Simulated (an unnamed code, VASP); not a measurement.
**BaZrS3: VASP beside the unnamed code**

```
Ba Zr S
1.0
     7.13031    0.00000    0.00000
     0.00000   10.02978    0.00000
     0.00000    0.00000    7.03578
Ba Zr S
4 4 12
Direct
  0.04687 0.25000 0.00990
  0.45313 0.75000 0.50990
  0.54687 0.25000 0.49010
  0.95313 0.75000 0.99010
  0.00000 0.00000 0.50000
  0.50000 0.00000 0.00000
  0.50000 0.50000 0.00000
  0.00000 0.50000 0.50000
  0.99419 0.25000 0.56291
  0.50581 0.75000 0.06291
  0.49419 0.25000 0.93709
  0.00581 0.75000 0.43709
  0.21131 0.96713 0.78864
  0.28869 0.03287 0.28864
  0.71131 0.53287 0.71136
  0.78869 0.46713 0.21136
  0.78869 0.03287 0.21136
  0.71131 0.96713 0.71136
  0.28869 0.46713 0.28864
  0.21131 0.53287 0.78864
```

Alike in both runs: task single point; functional PBE; k mesh 4 × 4 × 4; occupations fermi-dirac, width 0.02 eV; no spin polarisation.

|  | VASP | unnamed code |
| --- | --- | --- |
| version | VASP 6.6.1 | unnamed code |
| potentials or method | VASP PAW PBE potentials, release 64 (Ba_sv, Zr_sv, S) | plane waves, PAW |
| plane-wave cutoff (eV) | 500 | 420 |
| valence electrons in the cell | 160 | 160 |

|  | VASP | unnamed code | unnamed code less VASP |
| --- | --- | --- | --- |
| gap on the k mesh at the Fermi level (eV) | 1.04 | 1.04 | +0.001 |
| pressure (GPa) | 0.6 | 0.3 | -0.33 |
| traceless stress, the component that is largest in VASP (GPa) | -0.07 | -0.07 | -0.001 |
| rms of the force components (eV/Å) | 0.007 | 0.013 | +0.0061 |

Atom by atom the forces differ by 0.015 eV/Å (rms over components).

Neither program's run includes spin-orbit coupling.

How long it took:

- unnamed code: 11 s of wall time on 1 NVIDIA H100 GPU, with 4 threads of an AMD EPYC 7R13 (Zen 3).

Each time is that of a single run on a shared host, so it is rough. A time includes anything else that the run computed. The unnamed code was a development build. These times show the scale of the cost.
